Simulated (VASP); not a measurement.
H2, 2 atoms in the cell. The cell holds a molecule in a box, 2 atoms: a = 9.000 Å, b = 9.500 Å, c = 10.000 Å, α = 90.00°, β = 90.00°, γ = 90.00°. 

- Program: VASP 6.6.1
- Task: single point
- Functional: LDA
- Potentials or basis: VASP PAW LDA potentials, release 64 (H)
- Cutoff: 400 eV
- k mesh: 1 × 1 × 1
- Occupations: fermi-dirac, width 0.02 eV
- Spin: no spin polarisation
- Dipole correction: no
- Further INCAR settings: ALGO = Normal; EDIFF = 1e-06; NBANDS = 8; NELMDL = -8

Potentials or basis: VASP PAW LDA potentials, release 64 (H).

Command:

```sh
$ cat potpaw_LDA.64/H/POTCAR > POTCAR
$ mpirun -np 1 vasp_gam > vasp.out
```

Hardware: 1 thread of Intel(R) Xeon(R) Processor (Emerald Rapids) (shared host).

Estimate the wall time of this run.

It took 22 s on 1 thread of Intel(R) Xeon(R) Processor (Emerald Rapids) (shared host), peak memory 0.38 GiB. Counts: scf iterations 21, k points 1.
